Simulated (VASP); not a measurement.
Input of a VASP 6.6.1 run:

INCAR

```
PREC = Accurate ; ENCUT = 500
EDIFF = 1E-6 ; ISMEAR = -1
SIGMA = 0.1 ; LREAL = F
LASPH = T ; NELM = 120
ALGO = Normal ; ISIF = 2
LWAVE = F ; LCHARG = T
GGA = PS ; LELF = T
LVHAR = T ; NBANDS = 16
GGA_COMPAT = F
```

File KPOINTS:

```
regular mesh
0
Gamma
  12 12 10
```

POSCAR

```
ZrB2
1.0
    3.1548182128      0.0000000000      0.0000000000
   -1.5774091064      2.7321527166      0.0000000000
    0.0000000000      0.0000000000      3.5073440057
Zr B
1 2
Direct
    0.0000000000      0.0000000000      0.0000000000
    0.3333333333      0.6666666667      0.5000000000
    0.6666666667      0.3333333333      0.5000000000
```

Potentials or basis: VASP PAW PBE potentials, release 64 (Zr_sv, B).

Launch:

```bash
$ cat potpaw_PBE.64/Zr_sv/POTCAR potpaw_PBE.64/B/POTCAR > POTCAR
$ mpirun -np 1 vasp_std > vasp.out
```

Problem. Predict the band gap on the k mesh.

Solution. Zero (bands 9 and 10 overlap by 1.14 eV).

Problem. What does it give for the pressure?

Solution. 0.3 GPa.

Caveat: the PAW data sets were made with another functional, which shifts forces and pressure a little.

Cost: the PBEsol single point behind this (3 atoms in its input) took 29 s of wall time on one MPI rank of Intel Xeon 8481C. The host was shared with other jobs.
